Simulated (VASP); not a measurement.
Al2Cu, 3 atoms in the cell. The structure is tetragonal, space group P4/mmm (No. 123). Conventional cell: a = 4.105 Å, b = 4.105 Å, c = 2.891 Å, α = 90.00°, β = 90.00°, γ = 90.00°. Within 3.3 Å of Al (site symmetry mmm) lie 4 Cu at 2.51 Å and 6 Al at 2.89 to 2.90 Å. Cu (site symmetry 4/mmm) has 8 Al at 2.51 Å and 2 Cu at 2.89 Å within 3.3 Å. 

```yaml
Program: VASP 6.6.1
Task: single point
Functional: HSE06
Potentials_or_basis: VASP PAW PBE potentials, release 64 (Al, Cu)
Cutoff: 520 eV
k_mesh: 6 × 6 × 8
Occupations: gaussian, width 0.1 eV
Spin: no spin polarisation
Dipole_correction: no
Grid_for_exact_exchange_PRECFOCK: Normal
Further_INCAR_settings: ALGO = Normal; EDIFF = 1e-06; NBANDS = 16
Share_of_exact_exchange: 0.25
Screening_parameter: 0.2079 1/Å
```

Potentials or basis: VASP PAW PBE potentials, release 64 (Al, Cu).

The run is started by

```sh
$ cat potpaw_PBE.64/Al/POTCAR potpaw_PBE.64/Cu/POTCAR > POTCAR
$ cp INCAR.step1 INCAR
$ mpirun -np 4 vasp_std > vasp.out
$ cp INCAR.step2 INCAR
$ mpirun -np 4 vasp_std > vasp.out
```

Hardware: 4 MPI ranks on AMD EPYC 7R13 Processor (Zen 3), with other jobs on the host.

**Question.** How long does it take, and how much memory?

**Answer.** It took 52 min on 4 MPI ranks on AMD EPYC 7R13 Processor (Zen 3), with other jobs on the host, peak memory 0.29 GiB a rank. Counts: k points 50.
